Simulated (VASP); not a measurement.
Runs of VASP 6.6.1 on Ru. The structure is that of space group P6_3/mmc (No. 194), or close to it. The cells are those of the table. 

```tsv
task	level	cell	cutoff (eV)	gap on the mesh (eV)	pressure (GPa)
electric field gradients	PBEsol	a = 2.743, b = 2.743, c = 4.324 Å, angles 90.0, 90.0, 120.0°, 2 atoms	400	none	-17.9
electric field gradients	r2SCAN	a = 2.685, b = 2.685, c = 4.232 Å, angles 90.0, 90.0, 120.0°, 2 atoms	520	none	(b)
electric field gradients	r2SCAN	a = 2.730, b = 2.730, c = 4.303 Å, angles 90.0, 90.0, 120.0°, 2 atoms	520	none	-7.8
electric field gradients	r2SCAN	a = 2.708, b = 2.708, c = 4.268 Å, angles 90.0, 90.0, 120.0°, 2 atoms	520	none	0.1
electric field gradients	r2SCAN	a = 2.752, b = 2.752, c = 4.338 Å, angles 90.0, 90.0, 120.0°, 2 atoms	520	none	-14.6
single point	PBEsol	a = 2.743, b = 2.743, c = 4.324 Å, angles 90.0, 90.0, 120.0°, 2 atoms	500	none	(c)
electric field gradients	r2SCAN	a = 2.662, b = 2.662, c = 4.196 Å, angles 90.0, 90.0, 120.0°, 2 atoms	520	none	(a)
single point	PBEsol	a = 2.708, b = 2.708, c = 4.268 Å, angles 90.0, 90.0, 120.0°, 2 atoms	500	none	-5.6
```

Alike in all rows: potentials or basis VASP PAW PBE potentials, release 64 (Ru_pv); no spin polarisation; k mesh 14 × 14 × 8; smearing fermi-dirac 0.05 eV.

Problem. Estimate the missing entries.

Solution. (a) 19.8; (b) 9.3; (c) -17.0.

Caveats: the PAW data sets were made with another functional, which shifts forces and pressure a little; the cell stands under tension (at least some runs); an empty level that is flat over the whole mesh can mark a ghost state of the potentials, or a narrow d or f band (at least some runs); the cell stands under pressure (at least some runs).

A k mesh can miss the band edges, and the runs leave out spin-orbit coupling on Ru.

A gap of «none» marks levels without a gap at the run's occupations.

Time and hardware: 8 timed runs behind this (inputs of 2 atoms) took 36 s to 3.5 min of wall time each (median 3.4 min), on one MPI rank of Intel Xeon (Emerald Rapids) or Intel Xeon 8481C. Launch command: `mpirun -np 1 vasp_std > vasp.out`. The machines were shared, so the times are rough.
